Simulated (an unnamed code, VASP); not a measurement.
## MoS2: VASP beside the unnamed code

```
CELL_PARAMETERS angstrom
3.14909 0.00000 0.00000
-1.57455 2.72719 0.00000
0.00000 0.00000 14.06440
ATOMIC_POSITIONS crystal
Mo 0.66667 0.33333 0.25000
Mo 0.33333 0.66667 0.75000
S 0.66667 0.33333 0.63993
S 0.33333 0.66667 0.36007
S 0.66667 0.33333 0.86007
S 0.33333 0.66667 0.13993
```

Alike in both runs: functional HSE06; k mesh 6 × 6 × 2; occupations gaussian, width 0.1 eV; no spin polarisation.

The unnamed code relaxed the structure, and its values are those at the end. VASP's run is a single point on that final structure, the one shown.

|  | VASP | unnamed code |
| --- | --- | --- |
| version | VASP 6.6.1 | unnamed code |
| potentials or method | VASP PAW PBE potentials, release 64 (Mo_sv, S) | scalar-relativistic, plane waves, PAW |
| plane-wave cutoff (eV) | 520 | 420 |
| valence electrons in the cell | 52 | 52 |

|  | VASP | unnamed code | unnamed code less VASP |
| --- | --- | --- | --- |
| gap on the k mesh at the Fermi level (eV) | 1.98 | 1.97 | -0.017 |
| least direct gap on the mesh (eV) | 2.22 | 2.22 | -0.002 |
| pressure (GPa) | -0.1 | 0.1 | +0.22 |
| rms of the force components (eV/Å) | 0.014 | 0.001 | -0.0131 |

How long it took:

|  | VASP | unnamed code |
| --- | --- | --- |
| wall time | not given | 275 s |
| run on | 4 cores (one MPI rank each) | 8 threads |
| processor | AMD EPYC 9R45 (Zen 5) | AMD EPYC (Zen 3) |
| launch command | `mpirun -np 4 vasp_std > vasp.out` | `dft run input.yaml --threads 8 --pin off --max-ram 20480MiB --backend cpu --events-out ev --progress --plain --runs-dir out` |

Each time is that of a single run on a shared host, so it is rough. The unnamed code's time covers its whole relaxation, of 7 steps. The unnamed code was a development build.
